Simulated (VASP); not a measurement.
Runs of VASP 6.6.1 on KCl. Symmetry: Pm-3m, No. 221, cubic system. The conventional cell has a = 3.771 Å, b = 3.771 Å, c = 3.771 Å, α = 90.00°, β = 90.00°, γ = 90.00°. Within 4.3 Å of K (site symmetry m-3m) lie 8 Cl at 3.27 Å and 6 K at 3.77 Å. Within 4.3 Å of Cl (site symmetry m-3m) lie 8 K at 3.27 Å and 6 Cl at 3.77 Å. 

| level | k mesh | cutoff (eV) | grid for exact exchange (PRECFOCK) | share of exact exchange | screening parameter | gap on the mesh (eV) | pressure (GPa) |
| --- | --- | --- | --- | --- | --- | --- | --- |
| HSE06 | 2 × 2 × 2 | 400 | Normal | 0.25 | 0.2079 1/Å | 6.37 | 1.8 |
| PBE-based screened hybrid with 20 % exact exchange | 4 × 4 × 4 | 400 | Normal | 0.2 | 0.1 1/Å | 6.38 | 0.7 |
| PBE | 2 × 2 × 2 | 500 | - | - | - | (a) | 2.5 |
| PBEsol | 6 × 6 × 6 | 500 | - | - | - | 4.84 | -0.5 |
| PBEsol | 6 × 6 × 6, shifted | 500 | - | - | - | 5.04 | -0.5 |
| PBE-based global hybrid with 15 % exact exchange | 4 × 4 × 4 | 400 | Normal | 0.15 | - | (b) | 0.8 |

Alike in all rows: task single point; potentials or basis VASP PAW PBE potentials, release 64 (K_sv, Cl); no spin polarisation; cell as given; smearing gaussian 0.01 eV.

Estimate the missing entries.

(a) 4.93; (b) 6.27.

Caveats: some runs use coarse meshes; the structure was generated, so it needn't be the stable form of KCl; the PAW data sets were made with another functional, which shifts forces and pressure a little (at least some runs); a shifted mesh leaves out Γ, where band edges can lie (at least some runs).

A k mesh can miss the band edges.

Run times: 6 timed runs behind this (inputs of 2 atoms) took 3.5 s to 3.1 min of wall time each (median 68 s), on one MPI rank of Intel Xeon Platinum 8488C (Sapphire Rapids). Among them: PBE single point, 3.5 s; HSE06 single point, 18 s; PBEsol single point (2 runs), 11 s to 2 min each. Launch command: `mpirun -np 1 vasp_std > vasp.out`. The times give a sense of scale, and aren't a controlled comparison. The hosts were shared, so the times are rough.
